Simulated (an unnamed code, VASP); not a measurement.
Pb in VASP and in the unnamed code

```xyz
2
Lattice="3.4368 0.0000 0.0000 -1.7184 2.9764 0.0000 0.0000 0.0000 5.6434" Properties=species:S:1:pos:R:3 pbc="T T T"
Pb    0.0000    1.9843    1.4108
Pb    1.7184    0.9921    4.2325
```

Alike in both runs: functional LDA; k mesh 10 × 10 × 6; occupations fermi-dirac, width 0.1 eV; no spin polarisation.

The unnamed code relaxed the structure, and its values are those at the end. VASP's run is a single point on that final structure, the one shown.

|  | VASP | unnamed code |
| --- | --- | --- |
| version | VASP 6.6.1 | unnamed code |
| potentials or method | VASP PAW LDA potentials, release 64 (Pb_d), cutoff 520 eV | plane waves (420 eV) with PAW, scalar-relativistic |
| valence electrons in the cell | 28 | 28 |

|  | VASP | unnamed code | unnamed code less VASP |
| --- | --- | --- | --- |
| pressure (GPa) | 0.0 | 0.0 | -0.05 |

LDA's correlation is that of Perdew and Zunger in VASP and of Perdew and Wang (1992) in the unnamed code.

Neither program's run includes spin-orbit coupling.
